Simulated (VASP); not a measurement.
# Sn in VASP: single point with r2SCAN

Aim: the single point of Sn with r2SCAN.

Everything below comes from runs of VASP 6.6.1. Logs are shortened: lines on timing, memory, paths and dates and some standing lists are left out, and cuts for length are marked.

**1. The cell of the first run**

The cell holds a slab with vacuum, 10 atoms: a = 4.456 Å, b = 4.456 Å, c = 26.902 Å, α = 90.00°, β = 90.00°, γ = 82.67°.

**2. Single point, r2SCAN**

POSCAR reads:

```
Sn
1.0
    4.4558829926      0.0000000000      0.0000000000
    0.5688236607      4.4194267600      0.0000000000
    0.0000000000      0.0000000000     26.9022719744
Sn
10
Direct
    0.7735893058      0.7735893058      0.2787868626
    0.2169866323      0.2169866323      0.3048119376
    0.5471786117      0.5471786117      0.3828871625
    0.9905759381      0.9905759381      0.4089122375
    0.3207679175      0.3207679175      0.4869874625
    0.7641652440      0.7641652440      0.5130125375
    0.0943572233      0.0943572233      0.5910877625
    0.5377545498      0.5377545498      0.6171128375
    0.8679465292      0.8679465292      0.6951880624
    0.3113438556      0.3113438556      0.7212131374
```

INCAR.step1 reads:

```
SYSTEM = Sn
  ALGO = Normal
  DIPOL = 0.5 0.5 0.500
  EDIFF = 1E-5
  ENCUT = 440
  GGA = PE
  GGA_COMPAT = .False.
  IDIPOL = 3
  ISMEAR = 0
  KPAR = 4
  LASPH = .True.
  LCHARG = .False.
  LDIPOL = .True.
  LREAL = .False.
  LWAVE = .True.
  NBANDS = 81
  NELM = 120
  NELMDL = -8
  PREC = Accurate
  SIGMA = 0.1
```

INCAR.step2 reads:

```
SYSTEM = Sn
  ALGO = Normal
  DIPOL = 0.5 0.5 0.500
  EDIFF = 1E-6
  ENCUT = 440
  GGA_COMPAT = .False.
  IDIPOL = 3
  ISIF = 2
  ISMEAR = 0
  ISTART = 1
  KPAR = 4
  LASPH = .True.
  LCHARG = .True.
  LDIPOL = .True.
  LMIXTAU = .True.
  LREAL = .False.
  LVACPOTAV = .True.
  LVHAR = .True.
  LWAVE = .False.
  METAGGA = R2SCAN
  NBANDS = 81
  NELM = 120
  PREC = Accurate
  SIGMA = 0.1
```

KPOINTS reads:

```
k-points
0
Gamma
  8 8 1
  0 0 0
```

Potentials or basis: VASP PAW PBE potentials, release 64 (Sn_d).

On the command line:

```bash
> cat potpaw_PBE.64/Sn_d/POTCAR > POTCAR
> cp INCAR.step1 INCAR
> mpirun -np 4 vasp_std > vasp.out
> cp INCAR.step2 INCAR
> mpirun -np 4 vasp_std > vasp.out
```

OUTCAR:

```text
SYSTEM = Sn
   EDIFF = 1E-6
   ENCUT = 440
   ISIF = 2
   ISMEAR = 0
   ISTART = 1
   LASPH = .True.
   LREAL = .False.
   METAGGA = R2SCAN
   NELM = 120
   PREC = Accurate

 ion  position               nearest neighbor table
   1  0.774  0.774  0.279-   2 3.05   2 3.05   2 3.05   3 3.18
   2  0.217  0.217  0.305-   3 3.05   1 3.05   1 3.05   1 3.05   4 3.18
   3  0.547  0.547  0.383-   2 3.05   4 3.05   4 3.05   4 3.05   1 3.18   5 3.18
   4  0.991  0.991  0.409-   3 3.05   3 3.05   3 3.05   5 3.05   2 3.18   6 3.18
   5  0.321  0.321  0.487-   6 3.05   6 3.05   6 3.05   4 3.05   3 3.18   7 3.18
   6  0.764  0.764  0.513-   5 3.05   5 3.05   7 3.05   5 3.05   4 3.18   8 3.18
   7  0.094  0.094  0.591-   8 3.05   8 3.05   6 3.05   8 3.05   9 3.18   5 3.18
   8  0.538  0.538  0.617-   9 3.05   7 3.05   7 3.05   7 3.05  10 3.18   6 3.18
   9  0.868  0.868  0.695-   8 3.05  10 3.05  10 3.05  10 3.05   7 3.18
  10  0.311  0.311  0.721-   9 3.05   9 3.05   9 3.05   8 3.18

  LATTYP: Found a base centered orthorhombic cell.
 ALAT       =     5.8856234280
 B/A-ratio  =     1.1369589149
 C/A-ratio  =     4.5708449246

  Lattice vectors:

 A1 = (  -0.5688236607,  -4.4194267600,   0.0000000000)
 A2 = (   4.4558829926,   0.0000000000,   0.0000000000)
 A3 = (   0.0000000000,   0.0000000000,  26.9022719744)

Analysis of symmetry for initial positions (statically):
=====================================================================
 Subroutine PRICEL returns:
 Original cell was already a primitive cell.

 Routine SETGRP: Setting up the symmetry group for a
 base centered orthorhombic supercell.

 Subroutine GETGRP returns: Found  4 space group operations
 (whereof  2 operations were pure point group operations)
 out of a pool of  8 trial point group operations.

The static configuration has the point symmetry C_1h.
 The point group associated with its full space group is C_2h.

Analysis of symmetry for dynamics (positions and initial velocities):
=====================================================================
 Subroutine PRICEL returns:
 Original cell was already a primitive cell.

 Routine SETGRP: Setting up the symmetry group for a
 base centered orthorhombic supercell.

 Subroutine GETGRP returns: Found  4 space group operations
 (whereof  2 operations were pure point group operations)
 out of a pool of  8 trial point group operations.

The dynamic configuration has the point symmetry C_1h.
[... 121 lines left out ...]
   TEBEG  =    0.0;   TEEND  =   0.0 temperature during run
   PSTRESS=    0.0 pullay stress
   NELECT =     140.0000    total number of electrons
   NUPDOWN=      -1.0000    fix difference up-down
   EMIN   =  10.00;   EMAX   =-10.00  energy-range for DOS
   EFERMI =   0.00;   METHOD = LEGACY
   ISMEAR =     0;   SIGMA  =   0.10  broadening in eV -4-tet -1-fermi 0-gaus
   EFERMI_NEDOS =   21; number of points for ismear=-14 and -15
   IALGO  =     38    algorithm
   IMIX   =      4    mixing-type and parameters
     AMIX     =   0.40;   BMIX     =  1.00
     AMIX_MAG =   1.60;   BMIX_MAG =  1.00
  volume/ion in A,a.u.               =      52.98       357.51
  Fermi-wavevector in a.u.,A,eV,Ry     =   1.050561  1.985272 15.016457  1.103678
  Thomas-Fermi vector in A             =   2.185569
   LORBIT       =      0    0 simple, 1 ext, 2 COOP (PROOUT), +10 PAW based schemes
   METAGGA = R2SCAN    functional components
   LHFCALC =     F    Hartree Fock is set to
   AEXX    =    0.0000 exact exchange contribution
   IVDW    =     0    specifies the selected vdW correction
   LEPSILON=     F    determine dielectric tensor
   LRPA    =     F    only Hartree local field effects (RPA)
 non-spin polarized calculation
 Gauss-broadening in eV      SIGMA  =   0.10
  energy-cutoff  :      440.00
  volume of cell :      529.77
 maximum number of plane-waves:     11154
   NGX = 15   NGY = 15   NGZ = 93

 number of electron     140.0000002 magnetization

 dipolmoment           0.000000      0.000000     -0.000001 electrons x Angstroem

 Free energy of the ion-electron system (eV)
  ---------------------------------------------------
  ext. energy  EPLUGINS =         0.00000000
  ---------------------------------------------------
  free energy    TOTEN  =      -244.95285658 eV

  energy without entropy =     -244.92718354  energy(sigma->0) =     -244.94002006

 E-fermi :   2.0190     XC(G=0):  -6.2531

 val. band max:        1.9928332676   @ k =   0.1250   0.1250   0.0000
 cond. band min:       2.0322763314   @ k =  -0.1250   0.1250   0.0000
 fundamental gap:      0.0394430638
 Fermi energy:         2.0190081356

 k-point     1 :       0.0000    0.0000    0.0000
  band No.  band energies     occupation
      1     -20.3429      2.00000
      2     -20.2902      2.00000
      3     -20.2746      2.00000
      4     -20.2477      2.00000
      5     -20.2176      2.00000
      6     -20.2120      2.00000
[... 1753 lines left out ...]
     80       6.2716      0.00000
     81       6.6536      0.00000

------------------------ aborting loop because EDIFF is reached ----------------------------------------

  FORCE on cell =-STRESS in cart. coord.  units (eV):
  Direction    XX          YY          ZZ          XY          YZ          ZX
  --------------------------------------------------------------------------------------
  -------------------------------------------------------------------------------------
  Total       -1.9276693     -2.0825869     -1.1659618      0.6018096      0.1203279      0.1368071
  in kB       -5.8298104     -6.2983246     -3.5261943      1.8200404      0.3639052      0.4137428
  external PRESSURE =      -5.2181098 kB  Pullay stress =       0.0000000 kB

 VOLUME and BASIS-vectors are now :
 -----------------------------------------------------------------------------
  energy-cutoff  :      440.00
  volume of cell :      529.77
      direct lattice vectors                 reciprocal lattice vectors
     4.455882993  0.000000000  0.000000000     0.224422410 -0.028885370  0.000000000
     0.568823661  4.419426760  0.000000000     0.000000000  0.226273690  0.000000000
     0.000000000  0.000000000 26.902271974     0.000000000  0.000000000  0.037171582

 POSITION                                       TOTAL-FORCE (eV/Angst)
 -----------------------------------------------------------------------------------
      3.88706      3.41882      7.50000         0.060905      0.053568      0.292792
      1.09029      0.95896      8.20013        -0.120042     -0.105582      0.046329
      2.74941      2.41822     10.30053         0.005562      0.004892     -0.282246
      4.97735      4.37778     11.00067         0.069132      0.060804     -0.232750
      1.61176      1.41761     13.10107         0.035668      0.031371      0.147628
      3.83971      3.37717     13.80120        -0.035668     -0.031371     -0.147628
      0.47412      0.41700     15.90160        -0.069132     -0.060804      0.232750
      2.70206      2.37657     16.60174        -0.005562     -0.004892      0.282246
      4.36118      3.83583     18.70214         0.120042      0.105582     -0.046329
      1.56441      1.37596     19.40227        -0.060905     -0.053568     -0.292792
 -----------------------------------------------------------------------------------
    total drift:                                0.000011      0.000010     -0.000028

  FREE ENERGIE OF THE ION-ELECTRON SYSTEM (eV)
  ---------------------------------------------------
  free  energy   TOTEN  =      -244.9528565831 eV

  energy  without entropy=     -244.9271835391  energy(sigma->0) =     -244.94002006

 vacuum level on the upper side and lower side of the slab         6.217         6.217
```

OUTCAR.step1:

```text
SYSTEM = Sn
   EDIFF = 1E-5
   ENCUT = 440
   GGA = PE
   ISMEAR = 0
   LASPH = .True.
   LREAL = .False.
   NELM = 120
[... 2018 lines left out ...]
      4.36118      3.83583     18.70214         0.055621      0.048920      0.033284
      1.56441      1.37596     19.40227        -0.004154     -0.003653     -0.145245
 -----------------------------------------------------------------------------------
    total drift:                                0.000024      0.000021     -0.000039

  FREE ENERGIE OF THE ION-ELECTRON SYSTEM (eV)
  ---------------------------------------------------
  free  energy   TOTEN  =       -36.9558085239 eV

  energy  without entropy=      -36.9278152999  energy(sigma->0) =      -36.94181191

 vacuum level on the upper side and lower side of the slab         6.020         6.020
```

OSZICAR.step1:

```text
N       E                     dE             d eps       ncg     rms          rms(c)
DAV:   1     0.149139227112E+04    0.14914E+04   -0.64955E+04  3738   0.196E+03
DAV:   2     0.200830780288E+03   -0.12906E+04   -0.12706E+04  3418   0.539E+02
DAV:   3    -0.210125517481E+02   -0.22184E+03   -0.21563E+03  3739   0.215E+02
[... 18 lines left out ...]
DAV:  22    -0.369557286630E+02   -0.94994E-04   -0.75504E-06  2283   0.282E-02    0.433E-03
DAV:  23    -0.369557631121E+02   -0.34449E-04   -0.38802E-06  2181   0.216E-02    0.140E-03
DAV:  24    -0.369557915911E+02   -0.28479E-04   -0.15108E-06  2120   0.703E-03    0.765E-04
DAV:  25    -0.369558045763E+02   -0.12985E-04   -0.73985E-07  2090   0.647E-03    0.560E-04
DAV:  26    -0.369558085239E+02   -0.39476E-05   -0.26661E-07  2025   0.365E-03
   1 F= -.36955809E+02 E0= -.36941812E+02  d E =-.279932E-01
```

It took 35 min on 4 MPI ranks of Intel Xeon Platinum 8259CL at 2.50GHz (Skylake/Cascade Lake), shared host; peak memory 0.79 GiB.

What came out:

| Property | Result |
| --- | --- |
| Free energy | -244.9529 eV |
| Largest force | 0.304 eV/Å |
| Band gap on the k mesh | zero (bands 70 and 71 overlap by 2.31 eV) |

Forces on the atoms (eV/Å):
```
Sn   0.061  0.054  0.293
Sn  -0.120 -0.106  0.046
Sn   0.006  0.005 -0.282
Sn   0.069  0.061 -0.233
Sn   0.036  0.031  0.148
Sn  -0.036 -0.031 -0.148
Sn  -0.069 -0.061  0.233
Sn  -0.006 -0.005  0.282
Sn   0.120  0.106 -0.046
Sn  -0.061 -0.054 -0.293
```

Caveat: the PAW data sets were made with another functional, which shifts forces and pressure a little; spin-orbit coupling is left out, which moves the levels of the heavy elements.

The gap in the log of VASP goes by the Fermi energy; the results here count the filled bands.